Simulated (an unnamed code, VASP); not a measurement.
## CsCl: VASP beside the unnamed code

Contents of POSCAR:

```
CsCl
1.0
    4.2000000000      0.0000000000      0.0000000000
    0.0000000000      4.2000000000      0.0000000000
    0.0000000000      0.0000000000      4.2000000000
Cs Cl
1 1
Direct
    0.0082478610      0.0082478610      0.0082478610
    0.5000000000      0.5000000000      0.5000000000
```

Contents of INCAR.step1:

```
PREC     = Accurate       # precision mode
ENCUT    = 520            # plane-wave cutoff, eV
EDIFF    = 1E-5           # SCF threshold, eV
ISMEAR   = -1             # smearing method
SIGMA    = 0.05           # smearing width, eV
LREAL    = F              # projectors in reciprocal space
LASPH    = T              # aspherical terms in the spheres
NELM     = 100            # most SCF steps
ALGO     = Normal         # electronic algorithm
ISIF     = 2              # what is computed and relaxed
LWAVE    = T              # write WAVECAR
LCHARG   = F              # write CHGCAR
GGA      = PE             # functional
NBANDS   = 15             # bands
```

The input INCAR.step2:

```
PREC     = Accurate       # precision mode
ENCUT    = 520            # plane-wave cutoff, eV
EDIFF    = 1E-6           # SCF threshold, eV
ISMEAR   = -1             # smearing method
SIGMA    = 0.05           # smearing width, eV
LREAL    = F              # projectors in reciprocal space
LASPH    = T              # aspherical terms in the spheres
NELM     = 100            # most SCF steps
ALGO     = Normal         # electronic algorithm
ISIF     = 2              # what is computed and relaxed
LWAVE    = F              # write WAVECAR
LCHARG   = F              # write CHGCAR
GGA      = PE             # functional
LHFCALC  = T              # exact exchange
HFSCREEN = 0.2079         # screening, 1/A
PRECFOCK = Normal       
ISTART   = 1            
NBANDS   = 15             # bands
```

The input KPOINTS:

```
Automatic mesh
0
Gamma
  4 4 4
```

Input for the unnamed code:

```yaml
crystal:
  lattice:
    - [4.2, 0.0, 0.0]
    - [0.0, 4.2, 0.0]
    - [0.0, 0.0, 4.2]
  atoms:
    - { symbol: Cs, position: [0.008247861, 0.008247861, 0.008247861] }
    - { symbol: Cl, position: [0.5, 0.5, 0.5] }
kpoints:
  mp_grid: { grid: [4, 4, 4] }
hamiltonian:
  xc: hse06
  pseudopotentials:
    kind: all_electron
    relativity: scalar
    datasets: crystal
    dataset_attempts: all
    nuclear_model: point
scf:
  occupations: { method: fermi_dirac, width: 0.05 }
  convergence: { dr2_threshold: "1e-9 eV" }
  max_iter: 400
  exx: { singularity: regularized }
  lower_state_search: "off"
output:
  forces: true
  stress: true
```

Alike in both runs: task single point; functional HSE06; k mesh 4 × 4 × 4; occupations fermi-dirac, width 0.05 eV; no spin polarisation.

|  | VASP | unnamed code |
| --- | --- | --- |
| version | VASP 6.6.1 | unnamed-code development build |
| potentials or method | VASP PAW PBE potentials, release 64 (Cs_sv, Cl), cutoff 520 eV | plane waves, all-electron PAW datasets generated for the crystal |

VASP gave:

```
gap on the k mesh at the Fermi level (eV) : 6.32
rms of the force components (eV/Å)        : 0.021
```

Task: Which values does the unnamed code return?

Result: gap on the k mesh at the Fermi level (eV): 6.32; rms of the force components (eV/Å): 0.020.

Atom by atom the forces differ by 0.000 eV/Å (rms over components). The unnamed code ran all-electron here, and VASP with PAW potentials.

Neither program's run includes spin-orbit coupling.

Launch command: `mpirun -np 1 vasp_std > vasp.out`.
